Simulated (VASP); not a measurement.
The system is NdPbI4.

```
Nd Pb I
1.0
     5.16786    0.00000    0.00000
     0.00000    5.16786    0.00000
     0.00000    0.00000    7.48142
Nd Pb I
1 1 4
Direct
  0.50000 0.50000 0.50000
  0.00000 0.00000 0.00000
  0.50000 0.00000 0.73128
  0.00000 0.50000 0.26872
  0.50000 0.00000 0.26872
  0.00000 0.50000 0.73128
```

The cell was generated, and may not be a known phase.

| Property | Result |
| --- | --- |
| Program | VASP 6.6.1 |
| Task | relaxation of cell and atoms |
| Functional | PBE |
| Potentials or basis | VASP PAW PBE potentials, release 64 (Nd_3, Pb_d, I), 4f in core |
| Cutoff | 500 eV |
| k mesh | 4 × 4 × 2 |
| Occupations | gaussian, width 0.1 eV |
| Spin | no spin polarisation |

At the start: pressure 9.1 GPa; volume 33.30 Å³/atom.

Q: Where does the relaxation end?

A: Over 7 steps the energy falls by 178.7 meV/atom and the volume is 40.37 Å³/atom (+21.2 %); space group P4/mmm (No. 123, to 0.1 Å) before and after.

The path:
| step | energy change (eV) | largest force (eV/Å) | pressure (GPa) | volume (Å³) |
| --- | --- | --- | --- | --- |
| 1 | 0.0000 | 0.8129 | 9.13 | 199.80 |
| 2 | -0.9744 | 0.0510 | -1.67 | 259.85 |
| 3 | -1.0683 | 0.0975 | 0.03 | 242.58 |
| 4 | -1.0683 | 0.0883 | -0.08 | 243.49 |
| 5 | -1.0701 | 0.0658 | -0.06 | 243.19 |
| 6 | -1.0713 | 0.0244 | -0.03 | 242.64 |
| 7 | -1.0720 | 0.0188 | 0.01 | 242.23 |

Final structure:
```cif
data_structure
_symmetry_space_group_name_H-M 'P 1'
_symmetry_Int_Tables_number 1
_cell_length_a 5.4886
_cell_length_b 5.4886
_cell_length_c 8.0409
_cell_angle_alpha 90.000
_cell_angle_beta 90.000
_cell_angle_gamma 90.000
_cell_volume 242.23
loop_
_atom_site_label
_atom_site_type_symbol
_atom_site_fract_x
_atom_site_fract_y
_atom_site_fract_z
_atom_site_occupancy
Nd1 Nd 0.50000 0.50000 0.50000 1
Pb1 Pb 0.00000 0.00000 0.00000 1
I1 I 0.50000 0.00000 0.73720 1
I2 I 0.00000 0.50000 0.26280 1
I3 I 0.50000 0.00000 0.26280 1
I4 I 0.00000 0.50000 0.73720 1
```

Caveat: the k points lie up to 0.39 Å⁻¹ apart in the final cell, too coarse for converged energies and pressures of a metal; the volume moved by over 15 % at a fixed basis, so the end points are rough; an odd number of electrons without spin polarisation forces a metal; a magnetic or distorted state may lie lower; the run has no spin polarisation.

Timing: the PBE cell relaxation behind this (6 atoms in its input) took 7.7 min of wall time on one MPI rank of Intel Xeon 6975P-C (Granite Rapids). Command: `mpirun -np 1 vasp_std > vasp.out`. The host was shared with other jobs.
